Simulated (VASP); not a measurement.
# SiAs4 (P-3m1) in VASP: single point with PBE

Aim: the single point of SiAs4 with PBE.

Program: VASP 6.6.1. These are calculated values, not measurements. Logs are shortened: lines on timing, memory, paths and dates and some standing lists are left out, and cuts for length are marked.

## (1) The cell of the first run

Symmetry: P-3m1, No. 164, trigonal system. The conventional cell has a = 3.503 Å, b = 3.503 Å, c = 10.333 Å, α = 90.00°, β = 90.00°, γ = 120.00°. Si (site symmetry -3m) has 6 As at 2.54 Å and 6 Si at 3.50 Å within 3.6 Å. As (site symmetry 3m) has 3 Si at 2.54 Å and 12 As at 3.50 to 3.69 Å within 3.7 Å. As (site symmetry 3m) has 3 As at 2.48 Å within 3.3 Å.

The cell was generated, and may not be a known phase.

## (2) Single point, PBE

INCAR reads:

```
SYSTEM = SiAs4
ALGO = Normal
EDIFF = 1E-6
ENCUT = 510
GGA = PE
GGA_COMPAT = .False.
ISIF = 2
ISMEAR = 0
LASPH = .True.
LCHARG = .False.
LREAL = .False.
LWAVE = .False.
NBANDS = 40
NELM = 120
PREC = Accurate
SIGMA = 0.1
```

KPOINTS reads:

```
k-points
0
Gamma
  12 12 4
  0 0 0
```

POSCAR reads:

```
SiAs4
1.0
    3.5029909468      0.0000000000      0.0000000000
   -1.7514954734      3.0336791492      0.0000000000
    0.0000000000      0.0000000000     10.3330645112
Si As
1 4
Direct
    0.0000000000      0.0000000000      0.0000000000
    0.3333333333      0.6666666667      0.8505244168
    0.3333333333      0.6666666667      0.4307511397
    0.6666666667      0.3333333333      0.1494755832
    0.6666666667      0.3333333333      0.5692488603
```

Potentials or basis: VASP PAW PBE potentials, release 64 (Si, As_d).

Launch:

```
> cat potpaw_PBE.64/Si/POTCAR potpaw_PBE.64/As_d/POTCAR > POTCAR
> mpirun -np 1 vasp_std > vasp.out
```

OUTCAR:

```text
SYSTEM = SiAs4
   EDIFF = 1E-6
   ENCUT = 510
   GGA = PE
   ISIF = 2
   ISMEAR = 0
   LASPH = .True.
   LREAL = .False.
   NELM = 120
   PREC = Accurate

 ion  position               nearest neighbor table
   1  0.000  0.000  0.000-   2 2.54   4 2.54   4 2.54   2 2.54   4 2.54   2 2.54
   2  0.333  0.667  0.851-   1 2.54   1 2.54   1 2.54
   3  0.333  0.667  0.431-   5 2.48   5 2.48   5 2.48
   4  0.667  0.333  0.149-   1 2.54   1 2.54   1 2.54
   5  0.667  0.333  0.569-   3 2.48   3 2.48   3 2.48

  LATTYP: Found a hexagonal cell.
 ALAT       =     3.5029909468
 C/A-ratio  =     2.9497833903

  Lattice vectors:

 A1 = (   3.5029909468,   0.0000000000,   0.0000000000)
 A2 = (  -1.7514954734,   3.0336791492,   0.0000000000)
 A3 = (   0.0000000000,   0.0000000000,  10.3330645112)

Analysis of symmetry for initial positions (statically):
=====================================================================
 Subroutine PRICEL returns:
 Original cell was already a primitive cell.

 Routine SETGRP: Setting up the symmetry group for a
 hexagonal supercell.

 Subroutine GETGRP returns: Found 12 space group operations
 (whereof 12 operations were pure point group operations)
 out of a pool of 24 trial point group operations.

The static configuration has the point symmetry D_3d.

Analysis of symmetry for dynamics (positions and initial velocities):
=====================================================================
 Subroutine PRICEL returns:
 Original cell was already a primitive cell.

 Routine SETGRP: Setting up the symmetry group for a
 hexagonal supercell.

 Subroutine GETGRP returns: Found 12 space group operations
 (whereof 12 operations were pure point group operations)
 out of a pool of 24 trial point group operations.

The dynamic configuration has the point symmetry D_3d.

 Subroutine INISYM returns: Found 12 space group operations
 (whereof 12 operations are pure point group operations),
 and found     1 'primitive' translations

----------------------------------------------------------------------------------------

                                     Primitive cell

  volume of cell :     109.8090

  direct lattice vectors                    reciprocal lattice vectors
     3.502990947  0.000000000  0.000000000     0.285470335  0.164816375  0.000000000
    -1.751495473  3.033679149  0.000000000     0.000000000  0.329632750  0.000000000
     0.000000000  0.000000000 10.333064511     0.000000000  0.000000000  0.096776711

  length of vectors
     3.502990947  3.502990947 10.333064511     0.329632750  0.329632750  0.096776711

  position of ions in fractional coordinates (direct lattice)
     0.000000000  0.000000000  0.000000000
     0.333333333  0.666666667  0.850524417
     0.333333333  0.666666667  0.430751140
     0.666666667  0.333333333  0.149475583
     0.666666667  0.333333333  0.569248860

  ion indices of the primitive-cell ions
   primitive index   ion index
                 1           1
                 2           2
                 3           3
                 4           4
                 5           5

----------------------------------------------------------------------------------------

 KPOINTS: k-points

Automatic generation of k-mesh.
 Grid dimensions read from file:
 generate k-points for:   12   12    4

 Generating k-lattice:

  Cartesian coordinates                     Fractional coordinates (reciprocal lattice)
     0.023789195  0.013734698  0.000000000     0.083333333  0.000000000  0.000000000
     0.000000000  0.027469396  0.000000000     0.000000000  0.083333333  0.000000000
     0.000000000  0.000000000  0.024194178     0.000000000  0.000000000  0.250000000

  Length of vectors
     0.027469396  0.027469396  0.024194178

  Shift w.r.t. Gamma in fractional coordinates (k-lattice)
     0.000000000  0.000000000  0.000000000

 Subroutine IBZKPT returns following result:
 ===========================================

 Found     69 irreducible k-points:

 Following reciprocal coordinates:
            Coordinates               Weight
  0.000000  0.000000  0.000000      1.000000
  0.083333  0.000000  0.000000      6.000000
  0.166667  0.000000  0.000000      6.000000
  0.250000  0.000000  0.000000      6.000000
  0.333333  0.000000  0.000000      6.000000
  0.416667  0.000000  0.000000      6.000000
[... 16 lines left out ...]
  0.166667  0.000000  0.250000      6.000000
  0.000000  0.166667  0.250000      6.000000
 [... further k-points ...]
   k-points           NKPTS =     69   k-points in BZ     NKDIM =     69   number of bands    NBANDS=     40
   number of dos      NEDOS =    301   number of ions     NIONS =      5
   total plane-waves  NPLWV =  62720
   dimension x,y,z NGX =    28 NGY =   28 NGZ =   80
   dimension x,y,z NGXF=    56 NGYF=   56 NGZF=  160
   ions per type =               1   4
   NGX,Y,Z   is equivalent  to a cutoff of  13.29, 13.29, 12.87 a.u.
   NGXF,Y,Z  is equivalent  to a cutoff of  26.58, 26.58, 25.74 a.u.
 SYSTEM =  SiAs4
   PREC   = accura    normal or accurate (medium, high low for compatibility)
   ISTART =      0    job   : 0-new  1-cont  2-samecut
   ICHARG =      2    charge: 1-file 2-atom 10-const
   ISPIN  =      1    spin polarized calculation?
   LNONCOLLINEAR =      F non collinear calculations
   LSORBIT =      F    spin-orbit coupling
   LASPH  =      T    aspherical Exc in radial PAW
   ENCUT  =  510.0 eV  37.48 Ry    6.12 a.u.   6.45  6.45 19.03*2*pi/ulx,y,z
   NELM   =    120;   NELMIN=  2; NELMDL= -5     # of ELM steps
   EDIFF  = 0.1E-05   stopping-criterion for ELM
   LREAL  =      F    real-space projection
[... 7 lines left out ...]
   TEBEG  =    0.0;   TEEND  =   0.0 temperature during run
   PSTRESS=    0.0 pullay stress
   NELECT =      64.0000    total number of electrons
   NUPDOWN=      -1.0000    fix difference up-down
   EMIN   =  10.00;   EMAX   =-10.00  energy-range for DOS
   EFERMI =   0.00;   METHOD = LEGACY
   ISMEAR =     0;   SIGMA  =   0.10  broadening in eV -4-tet -1-fermi 0-gaus
   EFERMI_NEDOS =   21; number of points for ismear=-14 and -15
   IALGO  =     38    algorithm
   IMIX   =      4    mixing-type and parameters
     AMIX     =   0.40;   BMIX     =  1.00
     AMIX_MAG =   1.60;   BMIX_MAG =  1.00
  volume/ion in A,a.u.               =      21.96       148.21
  Fermi-wavevector in a.u.,A,eV,Ry     =   1.367484  2.584170 25.443061  1.870012
  Thomas-Fermi vector in A             =   2.493532
   LORBIT       =      0    0 simple, 1 ext, 2 COOP (PROOUT), +10 PAW based schemes
   GGA     = PE    functional components
   LHFCALC =     F    Hartree Fock is set to
   AEXX    =    0.0000 exact exchange contribution
   IVDW    =     0    specifies the selected vdW correction
   LEPSILON=     F    determine dielectric tensor
   LRPA    =     F    only Hartree local field effects (RPA)
 non-spin polarized calculation
 Gauss-broadening in eV      SIGMA  =   0.10
  energy-cutoff  :      510.00
  volume of cell :      109.81
 maximum number of plane-waves:      2918
 NGX is ok and might be reduce to    28

 number of electron      64.0000003 magnetization

 Free energy of the ion-electron system (eV)
  ---------------------------------------------------
  ext. energy  EPLUGINS =         0.00000000
  ---------------------------------------------------
  free energy    TOTEN  =       -23.06442009 eV

  energy without entropy =      -23.05375578  energy(sigma->0) =      -23.05908793

 E-fermi :   3.3524     XC(G=0): -10.2594

 val. band max:        3.3091828445   @ k =  -0.0833   0.5000   0.2500
 cond. band min:       3.3641742553   @ k =   0.2500   0.0833   0.0000
 fundamental gap:      0.0549914107
 Fermi energy:         3.3524365369

 k-point     1 :       0.0000    0.0000    0.0000
  band No.  band energies     occupation
      1     -32.4663      2.00000
      2     -32.4663      2.00000
      3     -32.4139      2.00000
      4     -32.4139      2.00000
      5     -32.4006      2.00000
      6     -32.3443      2.00000
[... 32 lines left out ...]
     39       8.0835      0.00000
     40       8.0835      0.00000

 k-point     2 :       0.0833    0.0000    0.0000
  band No.  band energies     occupation
      1     -32.4659      2.00000
      2     -32.4639      2.00000
      3     -32.4137      2.00000
      4     -32.4124      2.00000
      5     -32.3997      2.00000
      6     -32.3452      2.00000
[... 32 lines left out ...]
     39       8.2370      0.00000
     40       8.6651      0.00000

 k-point     3 :       0.1667    0.0000    0.0000
  band No.  band energies     occupation
      1     -32.4648      2.00000
      2     -32.4570      2.00000
      3     -32.4136      2.00000
      4     -32.4081      2.00000
      5     -32.3967      2.00000
      6     -32.3480      2.00000
[... 32 lines left out ...]
     39       8.7286      0.00000
     40       9.4835      0.00000

 k-point     4 :       0.2500    0.0000    0.0000
  band No.  band energies     occupation
      1     -32.4633      2.00000
      2     -32.4461      2.00000
      3     -32.4138      2.00000
      4     -32.4015      2.00000
      5     -32.3913      2.00000
      6     -32.3526      2.00000
[... 32 lines left out ...]
     39       8.7594      0.00000
     40       9.0724      0.00000
[... 772 lines left out ...]
     39       8.2316      0.00000
     40       8.6404      0.00000

 k-point    23 :       0.1667    0.0000    0.2500
  band No.  band energies     occupation
      1     -32.4648      2.00000
      2     -32.4570      2.00000
      3     -32.4136      2.00000
      4     -32.4081      2.00000
      5     -32.3967      2.00000
      6     -32.3480      2.00000
[... 32 lines left out ...]
     39       8.6927      0.00000
     40       9.4492      0.00000

 k-point    24 :       0.0000    0.1667    0.2500
  band No.  band energies     occupation
      1     -32.4648      2.00000
      2     -32.4570      2.00000
      3     -32.4136      2.00000
      4     -32.4081      2.00000
      5     -32.3967      2.00000
      6     -32.3480      2.00000
[... 32 lines left out ...]
     39       8.8514      0.00000
     40       9.6096      0.00000

 [... further k-points ...]

------------------------ aborting loop because EDIFF is reached ----------------------------------------

  FORCE on cell =-STRESS in cart. coord.  units (eV):
  Direction    XX          YY          ZZ          XY          YZ          ZX
  --------------------------------------------------------------------------------------
  -------------------------------------------------------------------------------------
  Total        0.0475265      0.0475265      0.0464593      0.0000000      0.0000000      0.0000000
  in kB        0.6934389      0.6934389      0.6778684      0.0000000      0.0000000      0.0000000
  external PRESSURE =       0.6882487 kB  Pullay stress =       0.0000000 kB

 VOLUME and BASIS-vectors are now :
 -----------------------------------------------------------------------------
  energy-cutoff  :      510.00
  volume of cell :      109.81
      direct lattice vectors                 reciprocal lattice vectors
     3.502990947  0.000000000  0.000000000     0.285470335  0.164816375  0.000000000
    -1.751495473  3.033679149  0.000000000     0.000000000  0.329632750  0.000000000
     0.000000000  0.000000000 10.333064511     0.000000000  0.000000000  0.096776711

 POSITION                                       TOTAL-FORCE (eV/Angst)
 -----------------------------------------------------------------------------------
      0.00000      0.00000      0.00000        -0.000000      0.000000      0.000000
     -0.00000      2.02245      8.78852        -0.000000      0.000000     -0.001919
     -0.00000      2.02245      4.45098        -0.000000     -0.000000     -0.018284
      1.75150      1.01123      1.54454         0.000000      0.000000      0.001919
      1.75150      1.01123      5.88209         0.000000      0.000000      0.018284
 -----------------------------------------------------------------------------------
    total drift:                                0.000000     -0.000000     -0.000000

  FREE ENERGIE OF THE ION-ELECTRON SYSTEM (eV)
  ---------------------------------------------------
  free  energy   TOTEN  =       -23.0644200922 eV

  energy  without entropy=      -23.0537557758  energy(sigma->0) =      -23.05908793
```

It took 2.3 min on 1 thread of Intel Xeon 6975P-C (Granite Rapids), shared host; peak memory 0.37 GiB.

Results:

| Quantity | Value |
| --- | --- |
| Free energy | -23.0644 eV |
| Pressure | 0.1 GPa |
| Largest force | 0.018 eV/Å |
| Band gap on the k mesh | zero (bands 32 and 33 overlap by 2.08 eV) |

Forces in eV/Å, atoms in the order of the input:
```
Si   0.000  0.000  0.000
As   0.000  0.000 -0.002
As   0.000  0.000 -0.018
As   0.000  0.000  0.002
As   0.000  0.000  0.018
```

Levels at points of the mesh, in eV from the Fermi level:
| k point | band 30 | band 31 | band 32 | band 33 | band 34 | band 35 |
| --- | --- | --- | --- | --- | --- | --- |
| (0.00, 0.00, 0.00) | 0.62 | 0.62 | 1.16 | 1.16 | 2.57 | 3.12 |
| (0.50, 0.00, 0.00) | -2.35 | -1.89 | -0.92 | 0.42 | 0.60 | 1.81 |
| (0.00, 0.00, 0.50) | 0.63 | 1.05 | 1.14 | 1.14 | 2.01 | 3.13 |
| (0.50, 0.00, 0.50) | -1.99 | -1.94 | -0.68 | 0.49 | 0.65 | 1.34 |

Caveat: this functional lacks dispersion, which binds layers or chains, so the pressure and a relaxed spacing across them are unreliable.

The gap in the log of VASP goes by the Fermi energy; the results here count the filled bands.